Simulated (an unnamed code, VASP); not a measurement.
## Tl6Ir in VASP and in the unnamed code

File INCAR:

```
ALGO = Fast
EDIFF = 1E-6
ENCUT = 520
GGA = PE
ISIF = 2
ISMEAR = 0
LASPH = True
LCHARG = False
LREAL = False
LWAVE = False
NBANDS = 52
NELM = 100
PREC = Accurate
SIGMA = 0.1
```

KPOINTS

```
k-points
0
Gamma
  4 4 4
```

The input POSCAR:

```
Tl6Ir
1.0
    0.0000000000      4.9333438600      4.9333438600
    4.9333438600      0.0000000000      4.9333438600
    4.9333438600      4.9333438600      0.0000000000
Tl Ir
6 1
Direct
    0.2425198600      0.7574801400      0.7574801400
    0.7574801400      0.2425198600      0.2425198600
    0.7574801400      0.2425198600      0.7574801400
    0.2425198600      0.7574801400      0.2425198600
    0.7574801400      0.7574801400      0.2425198600
    0.2425198600      0.2425198600      0.7574801400
    0.0000000000      0.0000000000      0.0000000000
```

Input for the unnamed code:

```yaml
crystal:
  lattice:
    - [0.0, 4.93334386, 4.93334386]
    - [4.93334386, 0.0, 4.93334386]
    - [4.93334386, 4.93334386, 0.0]
  atoms:
    - { symbol: Tl, position: [0.24251986, 0.75748014, 0.75748014] }
    - { symbol: Tl, position: [0.75748014, 0.24251986, 0.24251986] }
    - { symbol: Tl, position: [0.75748014, 0.24251986, 0.75748014] }
    - { symbol: Tl, position: [0.24251986, 0.75748014, 0.24251986] }
    - { symbol: Tl, position: [0.75748014, 0.75748014, 0.24251986] }
    - { symbol: Tl, position: [0.24251986, 0.24251986, 0.75748014] }
    - { symbol: Ir, position: [0.0, 0.0, 0.0] }
basis:
  ecutwfc: 420
kpoints:
  mp_grid: { grid: [4, 4, 4] }
hamiltonian:
  xc: pbe
scf:
  occupations: { method: gaussian, width: 0.1 }
  lower_state_search: "off"
output:
  forces: true
  stress: true
  eigenvalues: true
```

Alike in both runs: task single point; functional PBE; k mesh 4 × 4 × 4; occupations gaussian, width 0.1 eV; no spin polarisation.

|  | VASP | unnamed code |
| --- | --- | --- |
| version | VASP 6.6.1 | unnamed code |
| potentials or method | VASP PAW PBE potentials, release 64 (Tl_d, Ir) | scalar-relativistic, plane waves, PAW |
| plane-wave cutoff (eV) | 520 | 420 |
| valence electrons in the cell | 87 | 95 |

|  | VASP | unnamed code | unnamed code less VASP |
| --- | --- | --- | --- |
| gap on the k mesh at the Fermi level (eV) | none | none | - |
| pressure (GPa) | 15.2 | 15.1 | -0.06 |
| rms of the force components (eV/Å) | 3.143 | 3.122 | -0.0208 |

Atom by atom the forces differ by 0.021 eV/Å (rms over components). A gap of «none» marks a metal or a gap that the smearing closes. VASP's potentials hold 87 valence electrons a cell and the unnamed code's 95, so a difference there can come from the potentials and not from the codes.

Spin-orbit coupling is off throughout.

Run times:

|  | VASP | unnamed code |
| --- | --- | --- |
| wall time | not given | 3.8 s |
| run on | 1 core | 1 thread |
| processor | Intel Xeon Platinum 8488C (Sapphire Rapids) | Intel Xeon 6975P-C (Granite Rapids) |
| launch command | `mpirun -np 1 vasp_std > vasp.out` | `dft run input.yaml --threads 1 --pin off --max-ram 2560MiB --backend cpu --events-out ev --progress --plain --runs-dir out` |

Each run was timed once on a host shared with other jobs, which can slow it. A time includes anything else that the run computed. The unnamed code was a development build.
